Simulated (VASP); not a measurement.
Runs of VASP 6.6.1 on CuSn. The structure is that of space group P6_3/mmc (No. 194), or close to it. The cells are those of the table. 

```csv
task,cell,cutoff (eV),second try,gap on the mesh (eV),pressure (GPa)
relaxation of cell and atoms,"relaxed from a = 4.120, b = 4.120, c = 4.982 Å, angles 90.0, 90.0, 120.0°, 4 atoms",590,timeout,none,0.0
single point,"a = 4.046, b = 4.046, c = 4.897 Å, angles 90.0, 90.0, 120.0°, 4 atoms",520,-,none,(a)
single point,"a = 4.102, b = 4.102, c = 4.959 Å, angles 90.0, 90.0, 120.0°, 4 atoms",520,-,none,-2.0
relaxation of shape and atoms at fixed volume,"relaxed from a = 4.047, b = 4.047, c = 4.895 Å, angles 90.0, 90.0, 120.0°, 4 atoms",600,-,none,2.5
```

Alike in all rows: level LDA; potentials or basis VASP PAW LDA potentials, release 64 (Cu, Sn_d); no spin polarisation; k mesh 12 × 12 × 8; smearing fermi-dirac 0.15 eV.

Task: Estimate the missing entries.

Result: (a) 2.2.

Caveats: spin-orbit coupling is left out, which moves the levels of the heavy elements.

A k mesh can miss the band edges, and the runs leave out spin-orbit coupling on Sn.

A gap of «none» marks levels without a gap at the run's occupations.

Wall times with 4 atoms in the input: LDA single point (2 runs), 6.1 to 7.3 min each on one MPI rank; LDA cell relaxation (2 runs), 3.9 to 10 min each on 1 to 8 MPI ranks. They ran on AMD EPYC 7R13 (Zen 3) or virtual AMD Turin. Each time covers all that its run computed. The hosts were shared with other jobs, which can slow a run.
